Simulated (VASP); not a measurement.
# Fe (P6_3/mmc) in VASP: electric field gradients with PBE

Aim: the electric field gradients of Fe with PBE.

Everything below comes from runs of VASP 6.6.1. Logs are shortened: lines on timing, memory, paths and dates and some standing lists are left out, and cuts for length are marked.

**1. The cell of the first run**

It takes space group P6_3/mmc (No. 194, hexagonal). The conventional cell has a = 2.483 Å, b = 2.483 Å, c = 3.842 Å, α = 90.00°, β = 90.00°, γ = 120.00°. Fe (site symmetry -6m2) has 12 Fe at 2.40 to 2.48 Å within 3.2 Å.

This isn't the form of Fe at room conditions, which is bcc.

**2. Electric field gradients, PBE (equal xx and yy strain of +2 %)**

INCAR reads:

```
SYSTEM = Fe
PREC     = Accurate       ! precision mode
ENCUT    = 510            ! plane-wave cutoff, eV
EDIFF    = 1E-8           ! SCF threshold, eV
ISMEAR   = -1             ! smearing method
SIGMA    = 0.08           ! smearing width, eV
LREAL    = .FALSE.        ! projectors in reciprocal space
LASPH    = .TRUE.         ! aspherical terms in the spheres
NELM     = 120            ! most SCF steps
ALGO     = Normal         ! electronic algorithm
ISIF     = 2              ! what is computed and relaxed
LWAVE    = .FALSE.        ! write WAVECAR
LCHARG   = .FALSE.        ! write CHGCAR
GGA      = PE             ! functional
LEFG     = .TRUE.       
NBANDS   = 23             ! bands
GGA_COMPAT= .FALSE.
```

KPOINTS reads:

```
regular mesh
0
G
  17 17 10
  0 0 0
```

POSCAR reads:

```
Fe
1.0
    2.4828407370      0.0000000000      0.0000000000
   -1.2414203685      2.1502031518      0.0000000000
    0.0000000000      0.0000000000      3.8419344700
Fe
2
Direct
    0.3333333333      0.6666666667      0.2500000000
    0.6666666667      0.3333333333      0.7500000000
```

Potentials or basis: VASP PAW PBE potentials, release 64 (Fe_sv).

The run is started by

```bash
$ cat potpaw_PBE.64/Fe_sv/POTCAR > POTCAR
$ mpirun -np 1 vasp_std > vasp.out
```

OUTCAR:

```text
SYSTEM = Fe
   PREC = Accurate
   ENCUT = 510
   EDIFF = 1E-8
   ISMEAR = -1
   LREAL = .FALSE.
   LASPH = .TRUE.
   NELM = 120
   ISIF = 2
   GGA = PE

 ion  position               nearest neighbor table
   1  0.333  0.667  0.250-   2 2.40   2 2.40   2 2.40   2 2.40   2 2.40   2 2.40
   2  0.667  0.333  0.750-   1 2.40   1 2.40   1 2.40   1 2.40   1 2.40   1 2.40

  LATTYP: Found a hexagonal cell.
 ALAT       =     2.4828407370
 C/A-ratio  =     1.5473946487

  Lattice vectors:

 A1 = (   2.4828407370,   0.0000000000,   0.0000000000)
 A2 = (  -1.2414203685,   2.1502031518,   0.0000000000)
 A3 = (   0.0000000000,   0.0000000000,   3.8419344700)

Analysis of symmetry for initial positions (statically):
=====================================================================
 Subroutine PRICEL returns:
 Original cell was already a primitive cell.

 Routine SETGRP: Setting up the symmetry group for a
 hexagonal supercell.

 Subroutine GETGRP returns: Found 24 space group operations
 (whereof 12 operations were pure point group operations)
 out of a pool of 24 trial point group operations.

The static configuration has the point symmetry D_3d.
 The point group associated with its full space group is D_6h.

Analysis of symmetry for dynamics (positions and initial velocities):
=====================================================================
 Subroutine PRICEL returns:
 Original cell was already a primitive cell.

 Routine SETGRP: Setting up the symmetry group for a
 hexagonal supercell.

 Subroutine GETGRP returns: Found 24 space group operations
 (whereof 12 operations were pure point group operations)
 out of a pool of 24 trial point group operations.

The dynamic configuration has the point symmetry D_3d.
 The point group associated with its full space group is D_6h.

 Subroutine INISYM returns: Found 24 space group operations
 (whereof 12 operations are pure point group operations),
 and found     1 'primitive' translations

----------------------------------------------------------------------------------------

                                     Primitive cell

  volume of cell :      20.5106

[... 121 lines left out ...]
  volume of cell :       20.51
 maximum number of plane-waves:       555
   NGX =  9   NGY =  9   NGZ = 15

 number of electron      32.0000058 magnetization

 Free energy of the ion-electron system (eV)
  ---------------------------------------------------
  ext. energy  EPLUGINS =         0.00000000
  ---------------------------------------------------
  free energy    TOTEN  =       -16.57060019 eV

  energy without entropy =      -16.51549949  energy(sigma->0) =      -16.54304984

 E-fermi :  13.8297     XC(G=0): -14.4009

 val. band max:       13.8152608511   @ k =   0.1176   0.1176   0.3000
 cond. band min:      13.8327626679   @ k =   0.4706   0.0000   0.5000
 fundamental gap:      0.0175018167
 Fermi energy:        13.8296992818

 k-point     1 :       0.0000    0.0000    0.0000
  band No.  band energies     occupation
      1     -73.4281      2.00000
      2     -73.2856      2.00000
      3     -39.7709      2.00000
      4     -39.2311      2.00000
      5     -39.2311      2.00000
      6     -39.1242      2.00000
[... 613 lines left out ...]
     22      26.8281      0.00000
     23      27.5364      0.00000

 [... further k-points ...]

------------------------ aborting loop because EDIFF is reached ----------------------------------------

  FORCE on cell =-STRESS in cart. coord.  units (eV):
  Direction    XX          YY          ZZ          XY          YZ          ZX
  --------------------------------------------------------------------------------------
  -------------------------------------------------------------------------------------
  Total       -0.9875582     -0.9875582      0.2284799     -0.0000000      0.0000000     -0.0000000
  in kB      -77.1427240    -77.1427240     17.8476170     -0.0000000      0.0000000     -0.0000000
  external PRESSURE =     -45.4792770 kB  Pullay stress =       0.0000000 kB

 VOLUME and BASIS-vectors are now :
 -----------------------------------------------------------------------------
  energy-cutoff  :      510.00
  volume of cell :       20.51
      direct lattice vectors                 reciprocal lattice vectors
     2.482840737  0.000000000  0.000000000     0.402764456  0.232536167  0.000000000
    -1.241420369  2.150203152  0.000000000     0.000000000  0.465072335  0.000000000
     0.000000000  0.000000000  3.841934470     0.000000000  0.000000000  0.260285543

 POSITION                                       TOTAL-FORCE (eV/Angst)
 -----------------------------------------------------------------------------------
     -0.00000      1.43347      0.96048        -0.000000      0.000000      0.000000
      1.24142      0.71673      2.88145         0.000000      0.000000      0.000000
 -----------------------------------------------------------------------------------
    total drift:                                0.000000     -0.000000      0.000000

  FREE ENERGIE OF THE ION-ELECTRON SYSTEM (eV)
  ---------------------------------------------------
  free  energy   TOTEN  =       -16.5706001899 eV

  energy  without entropy=      -16.5154994906  energy(sigma->0) =      -16.54304984

 Electric field gradients (V/A^2)
---------------------------------------------------------------------
 ion       V_xx      V_yy      V_zz      V_xy      V_xz      V_yz
---------------------------------------------------------------------
   1       4.102     4.092    -8.194    -0.008    -0.000    -0.000
   2       4.102     4.092    -8.194    -0.008    -0.000    -0.000
---------------------------------------------------------------------

 Electric field gradients after diagonalization (V/A^2)
 (convention: |V_zz| > |V_xx| > |V_yy|)
----------------------------------------------------------------------
 ion       V_xx      V_yy      V_zz     asymmetry (V_yy - V_xx)/ V_zz
----------------------------------------------------------------------
   1       4.107     4.087    -8.194       0.002
   2       4.107     4.087    -8.194       0.002
----------------------------------------------------------------------

           NMR quadrupolar parameters

 Cq : quadrupolar parameter    Cq=e*Q*V_zz/h
 eta: asymmetry parameters     (V_yy - V_xx)/ V_zz
 Q  : nuclear electric quadrupole moment in mb (millibarn)
----------------------------------------------------------------------
 ion       Cq(MHz)       eta       Q (mb)
----------------------------------------------------------------------
   1      -0.020       0.002       1.000
   2      -0.020       0.002       1.000
----------------------------------------------------------------------
```

stdout:

```text
POSCAR found type information on POSCAR Fe
 POSCAR found :  1 types and       2 ions
 scaLAPACK will be used
 LDA part: xc-table for (Slater+PW92), standard interpolation
 POSCAR, INCAR and KPOINTS ok, starting setup
 FFT: planning ... GRIDC
 FFT: planning ... GRID_SOFT
 FFT: planning ... GRID
 WAVECAR not read
 entering main loop
ion   1

ion   2
```

Wall time 76 s (1 thread of Intel Xeon Platinum 8259CL at 2.50GHz (Skylake/Cascade Lake), shared host); peak memory 0.17 GiB.

Results:

| Property | Result |
| --- | --- |
| Free energy | -16.5706 eV |
| Pressure | -4.5 GPa |
| Band gap on the k mesh | zero (bands 16 and 17 overlap by 1.77 eV) |
| Largest electric field gradient by atom | Fe -8.2 V/Å² |

Stress tensor (GPa, compression positive):
```
-7.71  0.00  0.00
 0.00 -7.71  0.00
 0.00  0.00  1.78
```

Levels at points of the mesh, in eV from the Fermi level:
```tsv
k point	band 12	band 13	band 14	band 15	band 16	band 17	band 18	band 19	band 20	band 21
(0.00, 0.00, 0.00)	-1.67	-1.38	-1.16	-1.16	-0.95	-0.95	0.70	0.72	0.72	8.99
(0.00, 0.00, 0.50)	-1.99	-1.82	-1.82	-1.82	-1.82	0.34	0.34	0.34	0.34	17.44
```

Electric field gradients, principal values (V/Å²):
| atom | least | middle | greatest (by size) |
| --- | --- | --- | --- |
| 1 Fe | 4.087 | 4.107 | -8.194 |
| 2 Fe | 4.087 | 4.107 | -8.194 |

Caveat: the cell differs from its parent crystal (equal xx and yy strain of +2 %); the stress differs along the axes, from -8 to 2 GPa; without QUAD_EFG the Cq values of the log hold for a quadrupole moment of 1 mb, not for the nuclei; the run has no spin polarisation. Spin polarisation is off, so any magnetic state and its effect on volume and gap are missing.
